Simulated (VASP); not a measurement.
# C41O in VASP: a series of runs

Runs on C41O. Level: PBE+D3(BJ). Tasks: single point.

Program: VASP 6.6.1. These are calculated values, not measurements. Logs are shortened: lines on timing, memory, paths and dates and some standing lists are left out, and cuts for length are marked.

**1. The cell of the first run**

The cell holds a slab with vacuum, 42 atoms: a = 7.295 Å, b = 8.539 Å, c = 23.581 Å, α = 90.00°, β = 90.00°, γ = 112.97°.

**2. Single point, PBE+D3(BJ)**

The input, INCAR:

```
SYSTEM = C41O
PREC = Accurate
ENCUT = 520
EDIFF = 1E-6
ISMEAR = 0
SIGMA = 0.05
LREAL = Auto
LASPH = .True.
NELM = 60
ALGO = Normal
ISIF = 2
LWAVE = .False.
LCHARG = .True.
LDIPOL = .True.
IDIPOL = 3
DIPOL = 0.5 0.5 0.285
GGA = PE
IVDW = 12
LELF = .True.
LVHAR = .True.
LVACPOTAV = .True.
NBANDS = 112
LUSENCCL = .False.
```

The input, KPOINTS:

```
regular mesh
0
Gamma
  4 4 1
  0 0 0
```

The input, POSCAR:

```
C41O
1.0
    7.2946484380      0.0000000000      0.0000000000
   -3.3317658956      7.8620301879      0.0000000000
    0.0000000000      0.0000000000     23.5809581711
C O
41 1
Direct
    0.2500899670      0.1666966556      0.1696283913
    0.2500899670      0.6666966556      0.1696283913
    0.7500899670      0.1666966556      0.1696283913
    0.7500899670      0.6666966556      0.1696283913
    0.2499100331      0.3333033444      0.1696283913
    0.2499100331      0.8333033444      0.1696283913
    0.7499100330      0.3333033444      0.1696283913
    0.7499100331      0.8333033444      0.1696283913
    0.2500899670      0.4166966557      0.2218942371
    0.2500899670      0.9166966557      0.2218942371
    0.7500899670      0.4166966557      0.2218942371
    0.7500899670      0.9166966557      0.2218942371
    0.2499100331      0.0833033444      0.2218942371
    0.2499100331      0.5833033444      0.2218942371
    0.7499100331      0.0833033444      0.2218942371
    0.7499100331      0.5833033444      0.2218942371
    0.2500106166      0.1676584830      0.2741412246
    0.2500106166      0.6676584830      0.2741412246
    0.7500106166      0.1676584830      0.2741412246
    0.7500106166      0.6676584830      0.2741412246
    0.2499893834      0.3323415170      0.2741412246
    0.2499893834      0.8323415170      0.2741412246
    0.7499893834      0.3323415170      0.2741412246
    0.7499893834      0.8323415170      0.2741412246
    0.2500643137      0.4183240206      0.3266192408
    0.2500643137      0.9183240206      0.3266192408
    0.7500643137      0.4183240206      0.3266192408
    0.7500643137      0.9183240206      0.3266192408
    0.2499356863      0.0816759794      0.3266192408
    0.2499356863      0.5816759794      0.3266192408
    0.7499356863      0.0816759794      0.3266192408
    0.7499356863      0.5816759794      0.3266192408
    0.2498811848      0.1772167637      0.3744953071
    0.2498811848      0.6772167637      0.3744953071
    0.7498811848      0.1772167637      0.3744953071
    0.7498811848      0.6772167637      0.3744953071
    0.2501188152      0.3227832363      0.3744953071
    0.2501188152      0.8227832363      0.3744953071
    0.7501188152      0.3227832363      0.3744953071
    0.7501188152      0.8227832363      0.3744953071
    0.6248811848      0.1772167637      0.5377626337
    0.6248811848      0.1772167637      0.4889944712
```

Potentials or basis: VASP PAW PBE potentials, release 64 (C, O).

Command:

```console
$ cat potpaw_PBE.64/C/POTCAR potpaw_PBE.64/O/POTCAR > POTCAR
$ mpirun -np 1 vasp_std > vasp.out
```

OUTCAR:

```text
SYSTEM = C41O
   PREC = Accurate
   ENCUT = 520
   EDIFF = 1E-6
   ISMEAR = 0
   LREAL = Auto
   LASPH = .True.
   NELM = 60
   ISIF = 2
   GGA = PE
   IVDW = 12
 IVDW          = 12

 ion  position               nearest neighbor table
   1  0.250  0.167  0.170-  13 1.42   5 1.42
   2  0.250  0.667  0.170-  14 1.42   6 1.42
   3  0.750  0.167  0.170-  15 1.42   7 1.42
   4  0.750  0.667  0.170-  16 1.42   8 1.42
   5  0.250  0.333  0.170-   9 1.42   1 1.42
   6  0.250  0.833  0.170-  10 1.42   2 1.42
   7  0.750  0.333  0.170-  11 1.42   3 1.42
   8  0.750  0.833  0.170-  12 1.42   4 1.42
   9  0.250  0.417  0.222-   5 1.42  14 1.42  21 1.43
  10  0.250  0.917  0.222-   6 1.42  13 1.42  22 1.43
  11  0.750  0.417  0.222-   7 1.42  16 1.42  23 1.43
  12  0.750  0.917  0.222-   8 1.42  15 1.42  24 1.43
  13  0.250  0.083  0.222-   1 1.42  10 1.42  17 1.43
  14  0.250  0.583  0.222-   2 1.42   9 1.42  18 1.43
[... 16 lines left out ...]
  31  0.750  0.082  0.327-  35 1.39  28 1.40  19 1.44
  32  0.750  0.582  0.327-  36 1.39  27 1.40  20 1.44
  33  0.250  0.177  0.374-  37 1.24  29 1.39
  34  0.250  0.677  0.374-  38 1.24  30 1.39
  35  0.750  0.177  0.374-  39 1.24  31 1.39
  36  0.750  0.677  0.374-  40 1.24  32 1.39
  37  0.250  0.323  0.374-  33 1.24  25 1.39
  38  0.250  0.823  0.374-  34 1.24  26 1.39
  39  0.750  0.323  0.374-  35 1.24  27 1.39
  40  0.750  0.823  0.374-  36 1.24  28 1.39
  41  0.625  0.177  0.538-  42 1.15
  42  0.625  0.177  0.489-  41 1.15

  LATTYP: Found a simple monoclinic cell.
 ALAT       =     7.2946484380
 B/A-ratio  =     3.2326380595
 C/A-ratio  =     1.1705654015
 COS(beta)  =    -0.3901884672

  Lattice vectors:

 A1 = (   7.2946484380,   0.0000000000,   0.0000000000)
 A2 = (   0.0000000000,   0.0000000000, -23.5809581711)
 A3 = (  -3.3317658956,   7.8620301879,   0.0000000000)

Analysis of symmetry for initial positions (statically):
=====================================================================
 Subroutine PRICEL returns:
 Original cell was already a primitive cell.

 Routine SETGRP: Setting up the symmetry group for a
 simple monoclinic supercell.

 Subroutine GETGRP returns: Found  1 space group operations
 (whereof  1 operations were pure point group operations)
 out of a pool of  4 trial point group operations.

The static configuration has the point symmetry C_1 .

Analysis of symmetry for dynamics (positions and initial velocities):
=====================================================================
 Subroutine PRICEL returns:
 Original cell was already a primitive cell.

 Routine SETGRP: Setting up the symmetry group for a
 simple monoclinic supercell.

 Subroutine GETGRP returns: Found  1 space group operations
 (whereof  1 operations were pure point group operations)
 out of a pool of  4 trial point group operations.

The dynamic configuration has the point symmetry C_1 .

 Subroutine INISYM returns: Found  1 space group operations
 (whereof  1 operations are pure point group operations),
 and found     1 'primitive' translations

----------------------------------------------------------------------------------------

                                     Primitive cell

  volume of cell :    1352.3855

  direct lattice vectors                    reciprocal lattice vectors
     7.294648438  0.000000000  0.000000000     0.137086798  0.058094552 -0.000000000
    -3.331765896  7.862030188  0.000000000     0.000000000  0.127193610  0.000000000
     0.000000000  0.000000000 23.580958171     0.000000000 -0.000000000  0.042407098

  length of vectors
     7.294648438  8.538863078 23.580958171     0.148888439  0.127193610  0.042407098

  position of ions in fractional coordinates (direct lattice)
     0.250089967  0.166696656  0.169628391
     0.250089967  0.666696656  0.169628391
     0.750089967  0.166696656  0.169628391
     0.750089967  0.666696656  0.169628391
     0.249910033  0.333303344  0.169628391
     0.249910033  0.833303344  0.169628391
[... 34 lines left out ...]
     0.624881185  0.177216764  0.537762634
     0.624881185  0.177216764  0.488994471

  ion indices of the primitive-cell ions
   primitive index   ion index
                 1           1
                 2           2
                 3           3
                 4           4
                 5           5
                 6           6
[... 34 lines left out ...]
                41          41
                42          42

----------------------------------------------------------------------------------------

 KPOINTS: regular mesh

Automatic generation of k-mesh.
 Grid dimensions read from file:
 generate k-points for:    4    4    1

 Generating k-lattice:

  Cartesian coordinates                     Fractional coordinates (reciprocal lattice)
     0.034271700  0.014523638 -0.000000000     0.250000000  0.000000000  0.000000000
     0.000000000  0.031798402  0.000000000     0.000000000  0.250000000  0.000000000
[... 47 lines left out ...]
[... 5 lines left out ...]
   TEBEG  =    0.0;   TEEND  =   0.0 temperature during run
   PSTRESS=    0.0 pullay stress
   NELECT =     170.0000    total number of electrons
   NUPDOWN=      -1.0000    fix difference up-down
   EMIN   =  10.00;   EMAX   =-10.00  energy-range for DOS
   EFERMI =   0.00;   METHOD = LEGACY
   ISMEAR =     0;   SIGMA  =   0.05  broadening in eV -4-tet -1-fermi 0-gaus
   EFERMI_NEDOS =   21; number of points for ismear=-14 and -15
   IALGO  =     38    algorithm
   IMIX   =      4    mixing-type and parameters
     AMIX     =   0.40;   BMIX     =  1.00
     AMIX_MAG =   1.60;   BMIX_MAG =  1.00
  volume/ion in A,a.u.               =      32.20       217.29
  Fermi-wavevector in a.u.,A,eV,Ry     =   0.820083  1.549732  9.150402  0.672536
  Thomas-Fermi vector in A             =   1.931002
   LORBIT       =      0    0 simple, 1 ext, 2 COOP (PROOUT), +10 PAW based schemes
   GGA     = PE    functional components
   LHFCALC =     F    Hartree Fock is set to
   AEXX    =    0.0000 exact exchange contribution
   IVDW    =    12    specifies the selected vdW correction
   LEPSILON=     F    determine dielectric tensor
   LRPA    =     F    only Hartree local field effects (RPA)
 non-spin polarized calculation
 Gauss-broadening in eV      SIGMA  =   0.05
  energy-cutoff  :      520.00
  volume of cell :     1352.39
 maximum number of plane-waves:     36453
   NGX = 27   NGY = 31   NGZ = 87

 dipolmoment           0.000000      0.000000      0.121047 electrons x Angstroem

 number of electron     170.0000001 magnetization

 dipolmoment           0.000000      0.000000     -0.289666 electrons x Angstroem

 Free energy of the ion-electron system (eV)
  ---------------------------------------------------
  ext. energy  EPLUGINS =         0.00000000
  ---------------------------------------------------
  free energy    TOTEN  =      -344.74605548 eV

  energy without entropy =     -344.73009376  energy(sigma->0) =     -344.73807462

 E-fermi :  -3.2481     XC(G=0):  -3.7104

 val. band max:       -3.2525750142   @ k =   0.5000   0.2500   0.0000
 cond. band min:      -3.2429550932   @ k =  -0.2500   0.2500   0.0000
 fundamental gap:      0.0096199209
 Fermi energy:        -3.2481105864

 k-point     1 :       0.0000    0.0000    0.0000
  band No.  band energies     occupation
      1     -26.9511      2.00000
      2     -22.0125      2.00000
      3     -21.7326      2.00000
      4     -20.6392      2.00000
      5     -20.5137      2.00000
      6     -20.3788      2.00000
[... 89 lines left out ...]
     96      -1.1969      0.00000
     97      -1.0445      0.00000

 k-point     2 :       0.2500    0.0000    0.0000
  band No.  band energies     occupation
      1     -26.9510      2.00000
      2     -21.9736      2.00000
      3     -21.7757      2.00000
      4     -20.6403      2.00000
      5     -20.5525      2.00000
      6     -20.3391      2.00000
[... 789 lines left out ...]
     96      -0.5358      0.00000
     97      -0.2691      0.00000

 k-point    10 :       0.5000    0.5000    0.0000
  band No.  band energies     occupation
      1     -26.9511      2.00000
      2     -21.5878      2.00000
      3     -21.5827      2.00000
      4     -21.4523      2.00000
      5     -21.4461      2.00000
      6     -19.7732      2.00000
[... 89 lines left out ...]
     96      -0.3261      0.00000
     97      -0.3227      0.00000
 [bands above 97 left out]

------------------------ aborting loop because EDIFF is reached ----------------------------------------

 Edisp (eV)   -4.76455

 E8    (eV) :    -1.4166

  FORCE on cell =-STRESS in cart. coord.  units (eV):
  Direction    XX          YY          ZZ          XY          YZ          ZX
  --------------------------------------------------------------------------------------
  -------------------------------------------------------------------------------------
  Total       0.03719    -5.61342    -9.74505     2.42182    -0.20220    -0.28244
  in kB       0.04406    -6.65025   -11.54501     2.86915    -0.23954    -0.33461
  external pressure =       -6.05 kB  Pullay stress =        0.00 kB

 VOLUME and BASIS-vectors are now :
 -----------------------------------------------------------------------------
  energy-cutoff  :      520.00
  volume of cell :     1352.39
      direct lattice vectors                 reciprocal lattice vectors
     7.294648438  0.000000000  0.000000000     0.137086798  0.058094552 -0.000000000
    -3.331765896  7.862030188  0.000000000     0.000000000  0.127193610  0.000000000
     0.000000000  0.000000000 23.580958171     0.000000000 -0.000000000  0.042407098

 POSITION                                       TOTAL-FORCE (eV/Angst)
 -----------------------------------------------------------------------------------
      1.26892      1.31057      4.00000        -2.573888      6.074257      1.103530
     -0.39696      5.24159      4.00000        -2.574585      6.072897      1.103256
      4.91625      1.31057      4.00000        -2.579031      6.081064      1.101016
      3.25037      5.24159      4.00000        -2.572847      6.075030      1.104182
      0.71252      2.62044      4.00000         2.573697     -6.073772      1.103214
     -0.95337      6.55146      4.00000         2.574346     -6.073111      1.103621
[... 34 lines left out ...]
      3.96784      1.39328     12.68096         0.016209      0.008450     -0.693799
      3.96784      1.39328     11.53096        -0.121264     -0.098194      1.030314
 -----------------------------------------------------------------------------------
    total drift:                                0.004981     -0.003126     -0.090760

  FREE ENERGIE OF THE ION-ELECTRON SYSTEM (eV)
  ---------------------------------------------------
  free  energy   TOTEN  =      -349.5106047959 eV

  energy  without entropy=     -349.4946430727  energy(sigma->0) =     -349.50262393

 vacuum level on the upper side and lower side of the slab         2.349         3.264
```

Wall time 5.2 min (1 × NVIDIA H100 80GB with 1 thread of AMD EPYC 7R13 (Zen 3), shared host); peak memory 2.4 GiB.

What came out:

```yaml
Free_energy: -349.5106 eV
Largest_force: 6.696 eV/Å
Band_gap_on_the_k_mesh: 0.01 eV (least direct gap 0.03 eV)
Dispersion_energy_per_atom: -0.113 eV
```

Forces in eV/Å, atoms in the order of the input:
```
C   -2.574  6.074  1.104
C   -2.575  6.073  1.103
C   -2.579  6.081  1.101
C   -2.573  6.075  1.104
C    2.574 -6.074  1.103
C    2.574 -6.073  1.104
C    2.580 -6.080  1.101
C    2.573 -6.075  1.104
C   -0.161  0.380 -1.156
C   -0.161  0.380 -1.157
C   -0.163  0.373 -1.155
C   -0.161  0.380 -1.158
C    0.161 -0.380 -1.156
C    0.161 -0.380 -1.157
C    0.159 -0.378 -1.155
C    0.161 -0.381 -1.159
C    0.003 -0.005  0.018
C    0.002 -0.005  0.018
C   -0.004 -0.005  0.002
C    0.001 -0.001  0.018
C   -0.003  0.005  0.018
C   -0.002  0.005  0.018
C   -0.011  0.011 -0.001
C   -0.001  0.002  0.017
C    0.002  0.020 -0.012
C    0.003  0.022 -0.011
C    0.031 -0.023 -0.003
C    0.007  0.022 -0.017
C    0.000 -0.021 -0.009
C   -0.002 -0.021 -0.012
C   -0.013  0.002  0.019
C    0.003 -0.021 -0.014
C    0.036 -0.083  0.051
C    0.037 -0.083  0.051
C    0.089 -0.006 -0.178
C    0.033 -0.081  0.048
C   -0.035  0.083  0.054
C   -0.037  0.085  0.052
C    0.006  0.108 -0.089
C   -0.035  0.082  0.052
C    0.016  0.008 -0.694
O   -0.121 -0.098  1.030
```

**3. Single point, PBE+D3(BJ)**

The input, INCAR:

```
  ALGO = Normal
  DIPOL = 0.5 0.5 0.285
  EDIFF = 1E-6
  ENCUT = 520
  GGA = PE
  IDIPOL = 3
  ISIF = 2
  ISMEAR = 0
  IVDW = 12
  LASPH = T
  LCHARG = F
  LDIPOL = T
  LREAL = Auto
  LUSENCCL = F
  LWAVE = F
  NBANDS = 112
  NELM = 80
  PREC = Accurate
  SIGMA = 0.05
```

The input, KPOINTS:

```
k-points
0
Gamma
  4 4 1
```

POSCAR: that of step 2 with these lines changed.

```diff
@@ -48,3 +48,3 @@
     0.7501188152      0.8227832363      0.3744953071
-    0.6248811848      0.1772167637      0.5377626337
-    0.6248811848      0.1772167637      0.4889944712
+    0.3748811848      0.3022167637      0.5377626337
+    0.3748811848      0.3022167637      0.4889944712
```

Potentials or basis: VASP PAW PBE potentials, release 64 (C, O).

Command:

```console
$ cat potpaw_PBE.64/C/POTCAR potpaw_PBE.64/O/POTCAR > POTCAR
$ mpirun -np 1 vasp_std > vasp.out
```

It took 4.1 min on 1 × NVIDIA H100 80GB with 1 thread of AMD EPYC 7R13 (Zen 3), shared host; peak memory 2.4 GiB.

It converged, with:

| Quantity | Value |
| --- | --- |
| Free energy | -349.5060 eV |
| Largest force | 6.696 eV/Å |
| Band gap on the k mesh | 0.01 eV (least direct gap 0.03 eV) |
| Dispersion energy per atom | -0.113 eV |

Forces on the atoms (eV/Å):
```
C   -2.579  6.081  1.101
C   -2.574  6.074  1.104
C   -2.574  6.073  1.103
C   -2.574  6.073  1.103
C    2.578 -6.081  1.101
C    2.574 -6.074  1.104
C    2.574 -6.074  1.103
C    2.574 -6.073  1.103
C   -0.157  0.377 -1.155
C   -0.161  0.381 -1.159
C   -0.161  0.380 -1.156
C   -0.161  0.380 -1.157
C    0.163 -0.374 -1.155
C    0.161 -0.380 -1.159
C    0.161 -0.380 -1.156
C    0.161 -0.380 -1.157
C    0.010 -0.007  0.000
C    0.001 -0.002  0.017
C    0.003 -0.005  0.018
C    0.003 -0.005  0.018
C    0.003  0.009  0.001
C   -0.001  0.001  0.018
C   -0.002  0.005  0.018
C   -0.002  0.005  0.018
C    0.013 -0.012  0.012
C   -0.003  0.020 -0.016
C    0.000  0.020 -0.009
C    0.002  0.021 -0.012
C   -0.025  0.018  0.003
C   -0.006 -0.023 -0.017
C   -0.002 -0.019 -0.013
C   -0.002 -0.021 -0.011
C   -0.022 -0.100 -0.124
C    0.036 -0.083  0.051
C    0.035 -0.083  0.054
C    0.037 -0.086  0.052
C   -0.091  0.029 -0.156
C   -0.035  0.083  0.049
C   -0.035  0.083  0.050
C   -0.037  0.084  0.051
C   -0.017 -0.012 -0.685
O    0.134  0.076  1.044
```

Levels at points of the mesh, in eV from the valence-band top:
```tsv
k point	band 81	band 82	band 83	band 84	band 85	band 86	band 87	band 88	band 89	band 90
(0.00, 0.00, 0.00)	-0.93	-0.86	-0.80	-0.20	-0.02	0.04	0.58	0.64	0.73	0.94
(0.50, 0.00, 0.00)	-1.24	-0.91	-0.91	-0.14	-0.13	0.24	0.25	0.82	0.84	1.07
(0.00, 0.50, 0.00)	-1.32	-1.03	-1.03	-1.02	-1.02	0.58	0.58	0.60	0.61	1.46
(0.50, 0.50, 0.00)	-1.20	-1.11	-1.11	-0.76	-0.76	0.48	0.48	0.70	0.70	1.36
```

**4. Single point, PBE+D3(BJ)**

The input, INCAR:

```
SYSTEM = C41O
  PREC = Accurate
  ENCUT = 520
  EDIFF = 1E-6
  ISMEAR = 0
  SIGMA = 0.05
  LREAL = Auto
  LASPH = .TRUE.
  NELM = 100
  ALGO = Normal
  ISIF = 2
  LWAVE = .FALSE.
  LCHARG = .FALSE.
  LDIPOL = .TRUE.
  IDIPOL = 3
  DIPOL = 0.5 0.5 0.285
  GGA = PE
  IVDW = 12
  NBANDS = 112
  LUSENCCL = .FALSE.
```

The input, KPOINTS:

```
Automatic mesh
0
G
  4 4 1
  0 0 0
```

POSCAR: that of step 3 with these lines changed.

```diff
@@ -48,3 +48,3 @@
     0.7501188152      0.8227832363      0.3744953071
-    0.3748811848      0.3022167637      0.5377626337
-    0.3748811848      0.3022167637      0.4889944712
+    0.6248811848      0.3022167637      0.5377626337
+    0.6248811848      0.3022167637      0.4889944712
```

Command:

```console
$ cat potpaw_PBE.64/C/POTCAR potpaw_PBE.64/O/POTCAR > POTCAR
$ mpirun -np 1 vasp_std > vasp.out
```

Wall time 3.8 min (1 × NVIDIA H100 80GB with 1 thread of AMD EPYC 7R13 (Zen 3), shared host); peak memory 2.4 GiB.

It converged, with:

- Free energy: -349.5414 eV
- Largest force: 6.697 eV/Å
- Band gap on the k mesh: 0.01 eV (least direct gap 0.03 eV)
- Dispersion energy per atom: -0.113 eV

Forces on the atoms (eV/Å):
```
C   -2.575  6.076  1.104
C   -2.576  6.076  1.104
C   -2.573  6.084  1.102
C   -2.579  6.073  1.104
C    2.575 -6.075  1.104
C    2.576 -6.076  1.104
C    2.574 -6.084  1.102
C    2.579 -6.072  1.103
C   -0.161  0.380 -1.156
C   -0.161  0.381 -1.157
C   -0.160  0.380 -1.154
C   -0.163  0.381 -1.158
C    0.161 -0.380 -1.156
C    0.161 -0.380 -1.157
C    0.153 -0.376 -1.156
C    0.162 -0.380 -1.158
C    0.002 -0.004  0.017
C    0.002 -0.005  0.018
C    0.005 -0.022  0.002
C    0.001 -0.001  0.016
C   -0.002  0.006  0.017
C   -0.003  0.005  0.018
C   -0.003 -0.003  0.008
C   -0.001  0.001  0.019
C    0.002  0.019 -0.011
C    0.001  0.022 -0.012
C   -0.007  0.018  0.037
C    0.002  0.027 -0.011
C   -0.001 -0.020 -0.008
C   -0.002 -0.022 -0.013
C   -0.013  0.040 -0.016
C    0.003 -0.020 -0.015
C    0.032 -0.081  0.047
C    0.037 -0.086  0.052
C    0.055 -0.092  0.020
C    0.034 -0.071  0.050
C   -0.036  0.081  0.053
C   -0.037  0.086  0.050
C    0.078  0.014 -0.191
C   -0.035  0.070  0.046
C    0.016 -0.001 -0.707
O   -0.124  0.031  0.940
```

Levels at points of the mesh, in eV from the valence-band top:
| k point | band 81 | band 82 | band 83 | band 84 | band 85 | band 86 | band 87 | band 88 | band 89 | band 90 |
| --- | --- | --- | --- | --- | --- | --- | --- | --- | --- | --- |
| (0.00, 0.00, 0.00) | -0.93 | -0.87 | -0.80 | -0.20 | -0.02 | 0.04 | 0.58 | 0.64 | 0.73 | 0.95 |
| (0.50, 0.00, 0.00) | -1.25 | -0.91 | -0.91 | -0.14 | -0.13 | 0.24 | 0.25 | 0.82 | 0.85 | 1.07 |
| (0.00, 0.50, 0.00) | -1.32 | -1.03 | -1.03 | -1.02 | -1.02 | 0.58 | 0.58 | 0.60 | 0.61 | 1.45 |
| (0.50, 0.50, 0.00) | -1.21 | -1.11 | -1.11 | -0.76 | -0.76 | 0.48 | 0.48 | 0.70 | 0.70 | 1.36 |

**5. The runs side by side**

```csv
cell,gap on the mesh (eV),largest force (eV/Å)
"as given, atomic positions A",0.01,6.70
"as given, atomic positions B",0.01,6.70
"as given, atomic positions C",0.01,6.70
```

Alike in all rows: task single point; level PBE+D3(BJ); potentials or basis VASP PAW PBE potentials, release 64 (C, O); no spin polarisation; k mesh 4 × 4 × 1; cutoff (eV) 520; smearing gaussian 0.05 eV.

Absolute energies hang on the potentials; compare differences alone.
